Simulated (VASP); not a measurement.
WSeS: single point with PBEsol+D3(BJ)

WSeS, a slab with vacuum:

```
CELL_PARAMETERS angstrom
3.18134 0.00000 0.00000
-1.59067 2.75512 0.00000
0.00000 0.00000 21.40000
ATOMIC_POSITIONS crystal
S 0.66667 0.33333 0.35142
W 0.33333 0.66667 0.42340
Se 0.66667 0.33333 0.50335
```

```yaml
Program: VASP 6.6.1
Task: single point
Functional: PBEsol
Dispersion: D3(BJ)
Potentials_or_basis: VASP PAW PBE potentials, release 64 (S, W_sv, Se)
Cutoff: 400 eV
k_mesh: 12 × 12 × 1
Occupations: gaussian, width 0.04 eV
Spin: no spin polarisation
Dipole_correction: yes
Further_INCAR_settings: ALGO = Normal; EDIFF = 1e-06; NBANDS = 20; NELMDL = -8
```

The largest force is 0.100 eV/Å, the band gap on the k mesh is 1.80 eV (least direct gap 1.94 eV) and the dispersion energy per atom is -0.273 eV.

Forces on the atoms (eV/Å):
```
S    0.000  0.000 -0.024
W    0.000  0.000 -0.075
Se   0.000  0.000  0.100
```

Levels at points of the mesh, in eV from the valence-band top:
```tsv
k point	band 9	band 10	band 11	band 12	band 13	band 14	band 15	band 16	band 17	band 18
(0.00, 0.00, 0.00)	-2.65	-2.39	-1.17	-1.17	-0.24	3.10	3.10	3.40	3.40	4.56
(0.50, 0.00, 0.00)	-4.38	-3.22	-2.24	-0.97	-0.87	2.91	3.13	3.97	4.78	4.99
```

Wall time 59 s on 1 thread of Intel Xeon 8481C (shared host), peak memory 0.29 GiB.

Caveat: the PAW data sets were made with another functional, which shifts forces and pressure a little; spin-orbit coupling is left out, which moves the levels of the heavy elements.
